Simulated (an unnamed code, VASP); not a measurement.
## One calculation of Tl2Te2O, two programs

```
Tl Te O
1.0
     4.12109    0.00000    0.00000
    -2.06054    3.56896    0.00000
     0.00000    0.00000    9.90233
Tl Te O
2 2 1
Direct
  0.66667 0.33333 0.09263
  0.33333 0.66667 0.90737
  0.33333 0.66667 0.33078
  0.66667 0.33333 0.66922
  0.00000 0.00000 0.00000
```

Alike in both runs: task single point; functional PBE; dispersion D3(BJ); k mesh 6 × 6 × 2; occupations gaussian, width 0.1 eV; no spin polarisation.

|  | VASP | unnamed code |
| --- | --- | --- |
| version | VASP 6.6.1 | unnamed code |
| potentials or method | VASP PAW PBE potentials, release 64 (Tl_d, Te, O) | scalar-relativistic, plane waves, PAW |
| plane-wave cutoff (eV) | 520 | 420 |
| valence electrons in the cell | 44 | 64 |

VASP gave:

* gap on the k mesh at the Fermi level (eV): none
* pressure (GPa): -2.6
* traceless stress, the component that is largest in VASP (GPa): 1.94
* rms of the force components (eV/Å): 0.750

**Question.** Estimate the unnamed code's values.

**Answer.** gap on the k mesh at the Fermi level (eV): none; pressure (GPa): -2.6; traceless stress, the component that is largest in VASP (GPa): 1.95; rms of the force components (eV/Å): 0.746.

Atom by atom the forces differ by 0.004 eV/Å (rms over components). A gap of «none» marks a metal or a gap that the smearing closes. VASP's potentials hold 44 valence electrons a cell and the unnamed code's 64, so a difference there can come from the potentials and not from the codes.

Neither program's run includes spin-orbit coupling.

How long it took:

|  | VASP | unnamed code |
| --- | --- | --- |
| wall time | not given | 11 s |
| run on | 1 core | 1 thread |
| processor | virtual AMD Turin | Intel Xeon at 2.5 GHz (Skylake/Cascade Lake) |
| launch command | `mpirun -np 1 vasp_std > vasp.out` | `dft run input.yaml --threads 1 --pin off --max-ram 2560MiB --backend cpu --events-out ev --progress --plain --runs-dir out` |

Each time is that of a single run on a host shared with other jobs, which can slow it. A time includes anything else that the run computed. The unnamed code was a development build. These times show the scale of the cost.
